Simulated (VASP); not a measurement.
Wanted: the native input for a VASP 6.6.1 run.

- Task: electric field gradients
- Functional: PBE
- Potentials or basis: VASP PAW PBE potentials, release 64 (Nb_sv)
- Cutoff: 520 eV
- k mesh: 13 × 13 × 13
- Occupations: fermi-dirac, width 0.03 eV
- Spin: no spin polarisation
- Dipole correction: no
- Further INCAR settings: ALGO = Normal; EDIFF = 1e-08; NBANDS = 12

The structure of Nb lies in POSCAR:

```
Nb
1.0
    2.7347506807      0.0000000000      0.0000000000
    0.0000000000      2.7347506807      0.0000000000
    0.0000000000      0.0000000000      2.7347506807
Nb
1
Direct
    0.0000000000      0.0000000000      0.0000000000
```

This cell differs from its parent crystal: volume scaled by 1.02.

One way to write it, as run:

INCAR

```
PREC     = Accurate       # precision mode
ENCUT    = 520            # plane-wave cutoff, eV
EDIFF    = 1E-8           # SCF threshold, eV
ISMEAR   = -1             # smearing method
SIGMA    = 0.03           # smearing width, eV
LREAL    = F              # projectors in reciprocal space
LASPH    = T              # aspherical terms in the spheres
NELM     = 60             # most SCF steps
ALGO     = Normal         # electronic algorithm
ISIF     = 2              # what is computed and relaxed
LWAVE    = F              # write WAVECAR
LCHARG   = F              # write CHGCAR
GGA      = PE             # functional
LEFG     = T            
NBANDS   = 12             # bands
```

KPOINTS

```
regular mesh
0
Gamma
  13 13 13
```

Potentials or basis: VASP PAW PBE potentials, release 64 (Nb_sv).

Launch:

```console
$ cat potpaw_PBE.64/Nb_sv/POTCAR > POTCAR
$ mpirun -np 1 vasp_std > vasp.out
```

Results of the run:

```yaml
Pressure: -2.8 GPa
```

Caveat: without QUAD_EFG the Cq values of the log hold for a quadrupole moment of 1 mb, not for the nuclei.

It took 33 s on 1 thread of AMD EPYC 7R13, on a shared host, peak memory 0.1 GiB.
